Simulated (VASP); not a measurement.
Crystal: P.

```
P
1.0
     1.74552    1.00778    3.13122
    -1.74552    1.00778    3.13122
     0.00000   -2.01556    3.13122
P
2
Direct
  0.72668 0.72668 0.72668
  0.27332 0.27332 0.27332
```

* Program: VASP 6.6.1
* Task: relaxation of cell and atoms
* Functional: PBE
* Potentials or basis: VASP PAW PBE potentials, release 64 (P)
* Cutoff: 600 eV
* k mesh: 21 × 21 × 21
* Occupations: gaussian, width 0.1 eV
* Spin: no spin polarisation

At the start: pressure -0.5 GPa; volume 16.52 Å³/atom.

How do energy, volume and symmetry change on relaxing?

Over 8 steps the energy falls by 2.1 meV/atom and the volume is 16.14 Å³/atom (-2.3 %); space group R-3m (No. 166, to 0.1 Å) before and after.

The path:
| step | energy change (eV) | largest force (eV/Å) | pressure (GPa) | volume (Å³) |
| --- | --- | --- | --- | --- |
| 1 | 0.0000 | 0.1662 | -0.51 | 33.05 |
| 2 | -0.0026 | 0.0679 | -0.32 | 32.80 |
| 3 | -0.0032 | 0.0008 | -0.18 | 32.61 |
| 4 | -0.0036 | 0.0180 | 0.06 | 32.47 |
| 5 | -0.0038 | 0.0394 | 0.33 | 32.31 |
| 6 | -0.0040 | 0.0240 | 0.19 | 32.31 |
| 7 | -0.0042 | 0.0079 | -0.10 | 32.31 |
| 8 | -0.0043 | 0.0024 | -0.06 | 32.28 |

Final structure:
```
P
1.0
     1.73855    1.00375    3.08272
    -1.73855    1.00375    3.08272
     0.00000   -2.00750    3.08272
P
2
Cartesian
  0.0000 0.0000 6.7411
  0.0000 0.0000 2.5071
```

Cost: the PBE cell relaxation behind this (2 atoms in its input) took 21 min of wall time on one MPI rank of Intel Xeon Platinum 8259CL (Skylake/Cascade Lake). Launch command: `mpirun -np 1 vasp_std > vasp.out`. The host was shared with other jobs.
